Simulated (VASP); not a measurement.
A run of VASP 6.6.1:

INCAR

```
SYSTEM = Li16H
PREC     = Accurate       ! precision mode
ENCUT    = 520            ! plane-wave cutoff, eV
EDIFF    = 1E-7           ! SCF threshold, eV
ISMEAR   = -1             ! smearing method
SIGMA    = 0.1            ! smearing width, eV
LREAL    = Auto         
LASPH    = .True.         ! aspherical terms in the spheres
NELM     = 80             ! most SCF steps
ALGO     = Normal         ! electronic algorithm
ISIF     = 2              ! what is computed and relaxed
LWAVE    = .False.        ! write WAVECAR
LCHARG   = .False.        ! write CHGCAR
GGA      = PE             ! functional
IVDW     = 12             ! dispersion correction
NBANDS   = 38             ! bands
```

File KPOINTS:

```
regular mesh
0
Gamma
  3 3 3
  0 0 0
```

File POSCAR:

```
Li16H
1.0
    6.9800000000      0.0000000000      0.0000000000
    0.0000000000      6.9800000000      0.0000000000
    0.0000000000      0.0000000000      6.9800000000
Li H
16 1
Direct
   -0.0048964183      0.0122653295      0.0083193410
    0.5021797994     -0.0097547278     -0.0179134670
    0.0007359599      0.4998922636      0.0119040115
   -0.0049065903      0.0122491404      0.4919694842
    0.2628140401      0.2442018625      0.2501560172
    0.4953186246      0.5078323782      0.0031002865
    0.5021875358     -0.0097696275      0.5182015759
    0.7325365330      0.2490906877      0.2501479943
    0.0007277937      0.4999070201      0.4883823782
    0.2521416905      0.7642260745      0.2501411175
    0.2471595989      0.2530502865      0.7501315186
    0.4953267908      0.5078502865      0.4971886819
    0.7455038682      0.7568441261      0.2501329513
    0.7549833811      0.2653974212      0.7501399713
    0.2142908309      0.7332740688      0.7501468481
    0.7787616046      0.7305212034      0.7501551576
    0.9947429799      0.5614085960      0.7501448424
```

Potentials or basis: VASP PAW PBE potentials, release 64 (Li_sv, H).

Run with:

```console
$ cat potpaw_PBE.64/Li_sv/POTCAR potpaw_PBE.64/H/POTCAR > POTCAR
$ mpirun -np 1 vasp_std > vasp.out
```

Hardware: 1 thread of AMD EPYC 7R13 Processor (Zen 3), with other jobs on the host.

Problem. Estimate the wall time of this run.

Solution. Wall time 4.6 min on 1 thread of AMD EPYC 7R13 Processor (Zen 3) (shared host), peak memory 0.37 GiB. Counts: scf iterations 14, k points 14.
